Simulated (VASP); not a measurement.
# C in VASP: single point with LDA

Aim: the single point of C with LDA.

All numbers are computed with VASP 6.6.1; they aren't measurements. Logs are shortened: lines on timing, memory, paths and dates and some standing lists are left out, and cuts for length are marked.

### 1 The cell of the first run

The cell holds a slab with vacuum, 2 atoms: a = 2.445 Å, b = 2.445 Å, c = 20.620 Å, α = 90.00°, β = 90.00°, γ = 120.00°.

### 2 Single point, LDA

Input file INCAR:

```
  PREC = Accurate
  ENCUT = 520
  EDIFF = 1E-6
  ISMEAR = 0
  SIGMA = 0.04
  LREAL = F
  LASPH = T
  NELM = 120
  ALGO = Normal
  ISIF = 2
  LWAVE = F
  LCHARG = F
  LDIPOL = T
  IDIPOL = 3
  DIPOL = 0.5 0.5 0.623
  NBANDS = 11
  GGA_COMPAT = F
  NELMDL = -8
```

Input file KPOINTS:

```
regular mesh
0
Gamma
  15 15 1
```

Input file POSCAR:

```
C
1.0
    2.4447261142      0.0000000000      0.0000000000
   -1.2223630571      2.1171949202      0.0000000000
    0.0000000000      0.0000000000     20.6197138285
C
2
Direct
    1.0000000000      0.0000000000      0.6219973655
    0.3333333333      0.6666666667      0.6232851320
```

Potentials or basis: VASP PAW LDA potentials, release 64 (C).

Command:

```bash
cat potpaw_LDA.64/C/POTCAR > POTCAR
mpirun -np 1 vasp_std > vasp.out
```

OUTCAR:

```text
PREC = Accurate
   ENCUT = 520
   EDIFF = 1E-6
   ISMEAR = 0
   LREAL = F
   LASPH = T
   NELM = 120
   ISIF = 2
   NELMDL = -8

 ion  position               nearest neighbor table
   1  0.000  0.000  0.622-   2 1.41   2 1.41   2 1.41
   2  0.333  0.667  0.623-   1 1.41   1 1.41   1 1.41

  LATTYP: Found a hexagonal cell.
 ALAT       =     2.4447261142
 C/A-ratio  =     8.4343655957

  Lattice vectors:

 A1 = (   2.4447261142,   0.0000000000,   0.0000000000)
 A2 = (  -1.2223630571,   2.1171949202,   0.0000000000)
 A3 = (   0.0000000000,   0.0000000000,  20.6197138285)

Analysis of symmetry for initial positions (statically):
=====================================================================
 Subroutine PRICEL returns:
 Original cell was already a primitive cell.

 Routine SETGRP: Setting up the symmetry group for a
 hexagonal supercell.

 Subroutine GETGRP returns: Found 12 space group operations
 (whereof  6 operations were pure point group operations)
 out of a pool of 24 trial point group operations.

The static configuration has the point symmetry C_3v.
 The point group associated with its full space group is D_3d.

Analysis of symmetry for dynamics (positions and initial velocities):
=====================================================================
 Subroutine PRICEL returns:
 Original cell was already a primitive cell.

 Routine SETGRP: Setting up the symmetry group for a
 hexagonal supercell.

 Subroutine GETGRP returns: Found 12 space group operations
 (whereof  6 operations were pure point group operations)
 out of a pool of 24 trial point group operations.

The dynamic configuration has the point symmetry C_3v.
 The point group associated with its full space group is D_3d.

 Subroutine INISYM returns: Found 12 space group operations
 (whereof  6 operations are pure point group operations),
 and found     1 'primitive' translations

----------------------------------------------------------------------------------------

                                     Primitive cell

  volume of cell :     106.7268

  direct lattice vectors                    reciprocal lattice vectors
     2.444726114  0.000000000  0.000000000     0.409043776  0.236161534  0.000000000
    -1.222363057  2.117194920  0.000000000     0.000000000  0.472323068  0.000000000
     0.000000000  0.000000000 20.619713829     0.000000000  0.000000000  0.048497278

  length of vectors
     2.444726114  2.444726114 20.619713829     0.472323068  0.472323068  0.048497278

  position of ions in fractional coordinates (direct lattice)
     0.000000000  0.000000000  0.621997366
     0.333333333  0.666666667  0.623285132

  ion indices of the primitive-cell ions
   primitive index   ion index
                 1           1
                 2           2

----------------------------------------------------------------------------------------

 KPOINTS: regular mesh

Automatic generation of k-mesh.
 Grid dimensions read from file:
 generate k-points for:   15   15    1

 Generating k-lattice:

  Cartesian coordinates                     Fractional coordinates (reciprocal lattice)
     0.027269585  0.015744102  0.000000000     0.066666667  0.000000000  0.000000000
     0.000000000  0.031488205  0.000000000     0.000000000  0.066666667  0.000000000
     0.000000000  0.000000000  0.048497278     0.000000000  0.000000000  1.000000000

  Length of vectors
     0.031488205  0.031488205  0.048497278

  Shift w.r.t. Gamma in fractional coordinates (k-lattice)
     0.000000000  0.000000000  0.000000000

 Subroutine IBZKPT returns following result:
 ===========================================

 Found     27 irreducible k-points:

 Following reciprocal coordinates:
            Coordinates               Weight
  0.000000  0.000000  0.000000      1.000000
  0.066667  0.000000  0.000000      6.000000
  0.133333  0.000000  0.000000      6.000000
  0.200000  0.000000  0.000000      6.000000
  0.266667  0.000000  0.000000      6.000000
  0.333333 -0.000000  0.000000      6.000000
[... 16 lines left out ...]
  0.333333  0.200000  0.000000     12.000000
  0.400000  0.200000  0.000000      6.000000
 [... further k-points ...]
   k-points           NKPTS =     27   k-points in BZ     NKDIM =     27   number of bands    NBANDS=     11
   number of dos      NEDOS =    301   number of ions     NIONS =      2
   total plane-waves  NPLWV =  51840
   dimension x,y,z NGX =    18 NGY =   18 NGZ =  160
   dimension x,y,z NGXF=    36 NGYF=   36 NGZF=  320
   ions per type =               2
   NGX,Y,Z   is equivalent  to a cutoff of  12.24, 12.24, 12.90 a.u.
   NGXF,Y,Z  is equivalent  to a cutoff of  24.48, 24.48, 25.80 a.u.
 SYSTEM =  unknown system
   PREC   = accura    normal or accurate (medium, high low for compatibility)
   ISTART =      0    job   : 0-new  1-cont  2-samecut
   ICHARG =      2    charge: 1-file 2-atom 10-const
   ISPIN  =      1    spin polarized calculation?
   LNONCOLLINEAR =      F non collinear calculations
   LSORBIT =      F    spin-orbit coupling
   LASPH  =      T    aspherical Exc in radial PAW
   ENCUT  =  520.0 eV  38.22 Ry    6.18 a.u.   4.55  4.55 38.34*2*pi/ulx,y,z
   NELM   =    120;   NELMIN=  2; NELMDL= -8     # of ELM steps
   EDIFF  = 0.1E-05   stopping-criterion for ELM
   LREAL  =      F    real-space projection
   EDIFFG = 0.1E-04   stopping-criterion for IOM
   NSW    =      0    number of steps for IOM
   IBRION =     -1    ionic relax: 0-MD 1-quasi-New 2-CG
   NFREE  =      0    steps in history (QN), initial steepest desc. (CG)
   ISIF   =      2    stress and relaxation
   ISYM   =      2    0-nonsym 1-usesym 2-fastsym
   POTIM  = 0.5000    time-step for ionic-motion
   TEBEG  =    0.0;   TEEND  =   0.0 temperature during run
   PSTRESS=    0.0 pullay stress
   NELECT =       8.0000    total number of electrons
   NUPDOWN=      -1.0000    fix difference up-down
   EMIN   =  10.00;   EMAX   =-10.00  energy-range for DOS
   EFERMI =   0.00;   METHOD = LEGACY
   ISMEAR =     0;   SIGMA  =   0.04  broadening in eV -4-tet -1-fermi 0-gaus
   EFERMI_NEDOS =   21; number of points for ismear=-14 and -15
   IALGO  =     38    algorithm
   IMIX   =      4    mixing-type and parameters
     AMIX     =   0.40;   BMIX     =  1.00
     AMIX_MAG =   1.60;   BMIX_MAG =  1.00
  volume/ion in A,a.u.               =      53.36       360.11
  Fermi-wavevector in a.u.,A,eV,Ry     =   0.690261  1.304405  6.482643  0.476461
  Thomas-Fermi vector in A             =   1.771580
   LORBIT       =      0    0 simple, 1 ext, 2 COOP (PROOUT), +10 PAW based schemes
   GGA     = CA    functional components
   LHFCALC =     F    Hartree Fock is set to
   AEXX    =    0.0000 exact exchange contribution
   IVDW    =     0    specifies the selected vdW correction
   LEPSILON=     F    determine dielectric tensor
   LRPA    =     F    only Hartree local field effects (RPA)
 non-spin polarized calculation
 Gauss-broadening in eV      SIGMA  =   0.04
  energy-cutoff  :      520.00
  volume of cell :      106.73
 maximum number of plane-waves:      2918
   NGX =  9   NGY =  9   NGZ = 77

 dipolmoment           0.000000      0.000000      0.000005 electrons x Angstroem

 number of electron       7.9999998 magnetization

 dipolmoment           0.000000      0.000000     -0.000001 electrons x Angstroem

 Free energy of the ion-electron system (eV)
  ---------------------------------------------------
  ext. energy  EPLUGINS =         0.00000000
  ---------------------------------------------------
  free energy    TOTEN  =       -20.16663413 eV

  energy without entropy =      -20.16623293  energy(sigma->0) =      -20.16643353

 E-fermi :  -2.9743     XC(G=0):  -2.1636

 val. band max:       -2.9742831863   @ k =   0.3333   0.3333   0.0000
 cond. band min:      -2.9742745902   @ k =   0.3333   0.3333   0.0000
 fundamental gap:      0.0000085962
 Fermi energy:        -2.9742788883

 k-point     1 :       0.0000    0.0000    0.0000
  band No.  band energies     occupation
      1     -22.4773      2.00000
      2     -10.7869      2.00000
      3      -5.9945      2.00000
      4      -5.9945      2.00000
      5       0.3517      0.00000
      6       1.3167      0.00000
      7       1.6224      0.00000
      8       2.4846      0.00000
      9       2.8553      0.00000
     10       4.4303      0.00000
     11       5.0114      0.00000

 k-point     2 :       0.0667    0.0000    0.0000
  band No.  band energies     occupation
      1     -22.3713      2.00000
      2     -10.6586      2.00000
      3      -6.4121      2.00000
      4      -6.2223      2.00000
      5       0.4954      0.00000
      6       1.4633      0.00000
      7       1.7712      0.00000
      8       2.6318      0.00000
      9       3.0022      0.00000
     10       4.5762      0.00000
     11       5.1480      0.00000

 k-point     3 :       0.1333    0.0000    0.0000
  band No.  band energies     occupation
      1     -22.0541      2.00000
      2     -10.2759      2.00000
      3      -7.5266      2.00000
      4      -6.7987      2.00000
      5       0.9264      0.00000
      6       1.9023      0.00000
      7       2.2174      0.00000
      8       3.0730      0.00000
      9       3.4429      0.00000
     10       5.0129      0.00000
     11       5.4672      0.00000
[... 267 lines left out ...]
 k-point    23 :       0.3333    0.2000    0.0000
  band No.  band energies     occupation
      1     -17.4915      2.00000
      2     -14.5687      2.00000
      3     -11.7552      2.00000
      4      -5.1743      2.00000
      5      -0.9185      0.00000
      6       7.3077      0.00000
      7       7.8237      0.00000
      8       8.1969      0.00000
      9       8.9107      0.00000
     10       9.2597      0.00000
     11      10.0534      0.00000

 k-point    24 :       0.4000    0.2000    0.0000
  band No.  band energies     occupation
      1     -16.4904      2.00000
      2     -15.6829      2.00000
      3     -11.8843      2.00000
      4      -4.5023      2.00000
      5      -1.6799      0.00000
      6       8.1305      0.00000
      7       8.2431      0.00000
      8       9.0838      0.00000
      9       9.2407      0.00000
     10      10.5381      0.00000
     11      10.9797      0.00000

 [... further k-points ...]

------------------------ aborting loop because EDIFF is reached ----------------------------------------

 vacuum level on the upper side and lower side of the slab       (xc-potential included)        -0.152        -0.152

  FORCE on cell =-STRESS in cart. coord.  units (eV):
  Direction    XX          YY          ZZ          XY          YZ          ZX
  --------------------------------------------------------------------------------------
  -------------------------------------------------------------------------------------
  Total        0.1368007      0.1368007     -0.0265581      0.0000000      0.0000000     -0.0000000
  in kB        2.0536443      2.0536443     -0.3986888      0.0000000      0.0000000     -0.0000000
  external PRESSURE =       1.2361999 kB  Pullay stress =       0.0000000 kB

 VOLUME and BASIS-vectors are now :
 -----------------------------------------------------------------------------
  energy-cutoff  :      520.00
  volume of cell :      106.73
      direct lattice vectors                 reciprocal lattice vectors
     2.444726114  0.000000000  0.000000000     0.409043776  0.236161534  0.000000000
    -1.222363057  2.117194920  0.000000000     0.000000000  0.472323068  0.000000000
     0.000000000  0.000000000 20.619713829     0.000000000  0.000000000  0.048497278

 POSITION                                       TOTAL-FORCE (eV/Angst)
 -----------------------------------------------------------------------------------
      0.00000      0.00000     12.82541         0.000000      0.000000      0.469769
     -0.00000      1.41146     12.85196        -0.000000      0.000000     -0.469769
 -----------------------------------------------------------------------------------
    total drift:                                0.000000     -0.000000     -0.000003

  FREE ENERGIE OF THE ION-ELECTRON SYSTEM (eV)
  ---------------------------------------------------
  free  energy   TOTEN  =       -20.1666341289 eV

  energy  without entropy=      -20.1662329274  energy(sigma->0) =      -20.16643353

 vacuum level on the upper side and lower side of the slab         1.388         1.387
```

Wall time 50 s (1 thread of Intel Xeon (Emerald Rapids), shared host); peak memory 0.18 GiB.

What came out:

- Free energy: -20.1666 eV
- Largest force: 0.470 eV/Å
- Band gap on the k mesh: zero (filled and empty bands touch)

Forces on the atoms (eV/Å):
```
C    0.000  0.000  0.470
C    0.000  0.000 -0.470
```
